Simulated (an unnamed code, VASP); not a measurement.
## ZrS2: VASP beside the unnamed code

The input INCAR:

```
PREC     = Accurate       # precision mode
ENCUT    = 400            # plane-wave cutoff, eV
EDIFF    = 1E-8           # SCF threshold, eV
ISMEAR   = -1             # smearing method
SIGMA    = 0.01           # smearing width, eV
LREAL    = F              # projectors in reciprocal space
LASPH    = T              # aspherical terms in the spheres
NELM     = 120            # most SCF steps
ALGO     = Normal         # electronic algorithm
ISIF     = 2              # what is computed and relaxed
LWAVE    = F              # write WAVECAR
LCHARG   = F              # write CHGCAR
GGA      = PE             # functional
LEFG     = T            
NBANDS   = 19             # bands
GGA_COMPAT= F
```

KPOINTS

```
regular mesh
0
Gamma
  10 10 5
```

Contents of POSCAR:

```
ZrS2
1.0
    3.6299990406     -0.0544499856     -0.0544499856
   -1.8621545911      3.1708963776     -0.0199300780
   -0.0877500000     -0.0877500000      5.8500000000
Zr S
1 2
Direct
    0.0000000000      0.0000000000      0.0000000000
    0.3333333333      0.6666666667      0.2492000000
    0.6666666667      0.3333333333      0.7508000000
```

Input for the unnamed code:

```yaml
crystal:
  lattice:
    - [3.6299990406, -0.0544499856, -0.0544499856]
    - [-1.8621545911, 3.1708963776, -0.019930078]
    - [-0.08775, -0.08775, 5.85]
  atoms:
    - { symbol: Zr, position: [0.0, 0.0, 0.0] }
    - { symbol: S, position: [0.3333333333, 0.6666666667, 0.2492] }
    - { symbol: S, position: [0.6666666667, 0.3333333333, 0.7508] }
kpoints:
  mp_grid: { grid: [10, 10, 5] }
scf:
  occupations: { method: fermi_dirac, width: 0.01 }
hamiltonian:
  xc: pbe
  pseudopotentials: { kind: all_electron, datasets: crystal }
output:
  forces: true
  stress: true
  eigenvalues: true
  efg: { contact_densities: true }
```

Change from the starting cell: equal xy, yz and zx shear strains of -3 %, crystal datasets.

Alike in both runs: task electric field gradients; functional PBE; k mesh 10 × 10 × 5; occupations fermi-dirac, width 0.01 eV; no spin polarisation.

|  | VASP | unnamed code |
| --- | --- | --- |
| version | VASP 6.6.1 | unnamed code |
| potentials or method | VASP PAW PBE potentials, release 64 (Zr_sv, S), cutoff 400 eV | all-electron PAW with datasets made for the crystal, scalar-relativistic |

```csv
,VASP,unnamed code,unnamed code less VASP
gap on the k mesh at the Fermi level (eV),0.68,0.68,+0.001
pressure (GPa),3.1,3.2,+0.08
"traceless stress, the component that is largest in VASP (GPa)",2.41,2.41,-0.003
rms of the force components (eV/Å),0.188,0.187,-0.0013
size of Vzz on the site where it differs most (V/Å²),35.1,34.9,-0.20
```

Atom by atom the forces differ by 0.003 eV/Å (rms over components). The unnamed code ran all-electron here, and VASP with PAW potentials.

Run times:

|  | VASP | unnamed code |
| --- | --- | --- |
| wall time | not given | 47 s |
| run on | 1 core | 1 thread |
| processor | virtual AMD Turin | Arm Neoverse V1 |
| launch command | `mpirun -np 1 vasp_std > vasp.out` | `dft run input.yaml --threads 1 --pin off --max-ram 4096MiB --backend cpu --events-out ev --progress --plain --runs-dir out` |

Each time is that of a single run on a host shared with other jobs, which can slow it. A time includes anything else that the run computed. The unnamed code was a development build.
